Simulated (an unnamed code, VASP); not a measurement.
## Ti in VASP and in the unnamed code

File POSCAR:

```
Ti
1.0
    0.0000000000      2.0300000000      2.1061250000
    2.0300000000      0.0000000000      2.1061250000
    2.0300000000      2.0300000000      0.0000000000
Ti
1
Direct
    0.0000000000      0.0000000000      0.0000000000
```

Contents of INCAR.step1:

```
SYSTEM = Ti
ALGO = Normal ; EDIFF = 1E-4
ENCUT = 520 ; GGA = PE
ISMEAR = 0 ; LASPH = .TRUE.
LCHARG = .FALSE. ; LREAL = .FALSE.
LWAVE = .TRUE. ; NBANDS = 12
NELM = 60 ; PREC = Accurate
SIGMA = 0.15
```

Contents of INCAR.step2:

```
SYSTEM = Ti
ALGO = Normal ; EDIFF = 1E-7
ENCUT = 520 ; ISIF = 2
ISMEAR = 0 ; ISTART = 1
LASPH = .TRUE. ; LCHARG = .FALSE.
LMIXTAU = .TRUE. ; LREAL = .FALSE.
LWAVE = .FALSE. ; METAGGA = R2SCAN
NBANDS = 12 ; NELM = 60
PREC = Accurate ; SIGMA = 0.15
```

Contents of KPOINTS:

```
k-points
0
G
  20 20 20
  0 0 0
```

Input for the unnamed code:

```yaml
crystal:
  lattice:
    - [0.0, 2.03, 2.106125]
    - [2.03, 0.0, 2.106125]
    - [2.03, 2.03, 0.0]
  atoms:
    - { symbol: Ti, position: [0.0, 0.0, 0.0] }
basis:
  ecutwfc: 500
kpoints:
  mp_grid: { grid: [20, 20, 20] }
hamiltonian:
  xc: r2scan
scf:
  occupations: { method: gaussian, width: 0.15 }
output:
  forces: true
  stress: true
  eigenvalues: true
```

Change from the starting cell: strain +0.0375 x Voigt [0, 0, 1, 0, 0, 0], atoms carried along.

Alike in both runs: task single point; functional r2SCAN; k mesh 20 × 20 × 20; occupations gaussian, width 0.15 eV; no spin polarisation.

```csv
,VASP,unnamed code
version,VASP 6.6.1,unnamed code
potentials or method,"VASP PAW PBE potentials, release 64 (Ti_sv)","scalar-relativistic, plane waves, PAW"
plane-wave cutoff (eV),520,500
valence electrons in the cell,12,12
```

```csv
,VASP,unnamed code,unnamed code less VASP
gap on the k mesh at the Fermi level (eV),none,none,-
pressure (GPa),0.4,0.0,-0.40
"traceless stress, the component that is largest in VASP (GPa)",-0.82,-0.82,+0.007
```

VASP's potentials were made for PBE, not for r2SCAN. A gap of «none» marks a metal or a gap that the smearing closes.

Cost of the runs:

|  | VASP | unnamed code |
| --- | --- | --- |
| wall time | not given | 28 s |
| run on | 1 core | 1 thread |
| processor | Intel Xeon Platinum 8488C (Sapphire Rapids) | Intel Xeon at 2.5 GHz (Skylake/Cascade Lake) |
| launch command | `mpirun -np 1 vasp_std > vasp.out` | `dft run input.yaml --threads 1 --pin off --max-ram 2560MiB --backend cpu --events-out ev --progress --plain --runs-dir out` |

Each time is that of a single run on a shared host, so it is rough. A run may also have computed things that aren't shown. The unnamed code was a development build.
